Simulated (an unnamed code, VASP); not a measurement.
## Two plane-wave programs on ZrS2

```xyz
3
Lattice="3.6744 0.0000 0.0000 -1.8372 3.1821 0.0000 0.0000 0.0000 5.8569" Properties=species:S:1:pos:R:3 pbc="T T T"
Zr    0.0000    0.0000    0.0000
S     0.0000    2.1214    1.4421
S     1.8372    1.0607    4.4147
```

Alike in both runs: task single point; functional HSE06; k mesh 6 × 6 × 4; no spin polarisation.

```csv
,VASP,unnamed code
version,VASP 6.6.1,unnamed code
potentials or method,"VASP PAW PBE potentials, release 64 (Zr_sv, S)","plane waves, PAW"
plane-wave cutoff (eV),400,420
occupations,"gaussian, width 0.01 eV",fixed
valence electrons in the cell,24,24
```

```csv
,VASP,unnamed code,unnamed code less VASP
gap on the k mesh at the Fermi level (eV),1.68,1.68,+0.003
pressure (GPa),0.0,0.1,+0.11
"traceless stress, the component that is largest in VASP (GPa)",0.48,0.43,-0.045
rms of the force components (eV/Å),0.087,0.089,+0.0017
```

Atom by atom the forces differ by 0.002 eV/Å (rms over components). The unnamed code's warnings: stress exchange threshold loose, stress scf threshold loose.

Cost of the runs:

|  | VASP | unnamed code |
| --- | --- | --- |
| wall time | not given | 52 s |
| run on | 1 core | 4 threads |
| processor | Intel Xeon 6975P-C (Granite Rapids) | Arm Neoverse V1 |
| launch command | `mpirun -np 1 vasp_std > vasp.out` | `dft run input.yaml --threads 4 --pin off --max-ram 7372MiB --backend cpu --events-out ev --progress --plain --runs-dir out` |

Each time is that of a single run on a shared host, so it is rough. A time includes anything else that the run computed. The unnamed code was a development build.
